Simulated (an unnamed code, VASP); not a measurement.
## P: VASP beside the unnamed code

```
P
1.0
     1.67886   -5.05135    0.00000
     1.67886    5.05135    0.00000
     0.00000    0.00000    4.07784
P
4
Cartesian
  1.6789 -3.9646 0.2796
  1.6789 -1.0867 2.3186
  1.6789 3.9646 3.7982
  1.6789 1.0867 1.7593
```

Alike in both runs: functional PBE; dispersion D3(BJ); k mesh 6 × 6 × 4; occupations gaussian, width 0.05 eV; no spin polarisation.

The unnamed code relaxed the structure, and its values are those at the end. VASP's run is a single point on that final structure, the one shown.

|  | VASP | unnamed code |
| --- | --- | --- |
| version | VASP 6.6.1 | unnamed code |
| potentials or method | VASP PAW PBE potentials, release 64 (P) | scalar-relativistic, plane waves, PAW |
| plane-wave cutoff (eV) | 520 | 420 |
| valence electrons in the cell | 20 | 20 |

The unnamed code gave:

| Item | Value |
| --- | --- |
| gap on the k mesh at the Fermi level (eV) | none |
| pressure (GPa) | 0.0 |
| rms of the force components (eV/Å) | 0.004 |

Question: Estimate VASP's values.

Answer: gap on the k mesh at the Fermi level (eV): none; pressure (GPa): -0.3; rms of the force components (eV/Å): 0.040.

A gap of «none» marks a metal or a gap that the smearing closes.

The k mesh is coarse, so the values compare programs but aren't converged.

How long it took:

- unnamed code: 8.2 s of wall time on 2 threads of an Arm Neoverse V2, started by `dft run input.yaml --threads 2 --pin off --max-ram 5120MiB --backend cpu --events-out ev --progress --plain --runs-dir out`.

Each run was timed once on a shared host, so it is rough. The unnamed code's time covers its whole relaxation, of 6 steps. The unnamed code was a development build. These times show the scale of the cost.
